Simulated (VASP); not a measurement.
A run of VASP 6.6.1 is set up as follows.

INCAR

```
  ALGO = Normal
  EDIFF = 1E-7
  EDIFFG = -0.01
  ENCUT = 500
  GGA = PS
  GGA_COMPAT = False
  IBRION = 2
  ISIF = 3
  ISMEAR = -1
  LASPH = True
  LCHARG = False
  LREAL = False
  LWAVE = False
  NELM = 120
  NELMIN = 4
  NSW = 100
  PREC = Accurate
  SIGMA = 0.03
```

KPOINTS

```
k-points
0
Gamma
  6 6 6
```

Contents of POSCAR:

```
Sn
1.0
    0.0000000000      3.2100674967      3.2100674967
    3.2100674967      0.0000000000      3.2100674967
    3.2100674967      3.2100674967      0.0000000000
Sn
2
Direct
    0.0000000000      0.0000000000      0.0000000000
    0.2500000000      0.2500000000      0.2500000000
```

Potentials or basis: VASP PAW PBE potentials, release 64 (Sn_d).

Command:

```sh
$ cat potpaw_PBE.64/Sn_d/POTCAR > POTCAR
$ mpirun -np 1 vasp_std > vasp.out
```

Problem. Estimate the relaxed cell.

Solution. a = 4.625 Å, b = 4.625 Å, c = 4.625 Å, α = 60.00°, β = 60.00°, γ = 60.00°.

Problem. What does it give for the band gap on the k mesh?

Solution. Zero (bands 14 and 15 overlap by 0.19 eV).

Problem. What does it give for the relaxed volume?

Solution. 34.97 Å³/atom.

Problem. Predict the space group after relaxing (to 0.1 Å).

Solution. Fd-3m (No. 227).

Step by step:
| step | energy change (eV) | largest force (eV/Å) | pressure (GPa) | volume (Å³) |
| --- | --- | --- | --- | --- |
| 1 | 0.0000 | 0.0000 | 2.67 | 66.16 |
| 2 | -0.0251 | 0.0000 | -0.90 | 71.57 |
| 3 | -0.0298 | 0.0000 | 0.00 | 69.94 |

Caveat: the PAW data sets were made with another functional, which shifts forces and pressure a little; spin-orbit coupling is left out, which moves the levels of the heavy elements.

Run time: the PBEsol cell relaxation behind this (2 atoms in its input) needed 40 s of wall time on one MPI rank of Intel Xeon 8481C. The host was shared with other jobs, which can slow a run.
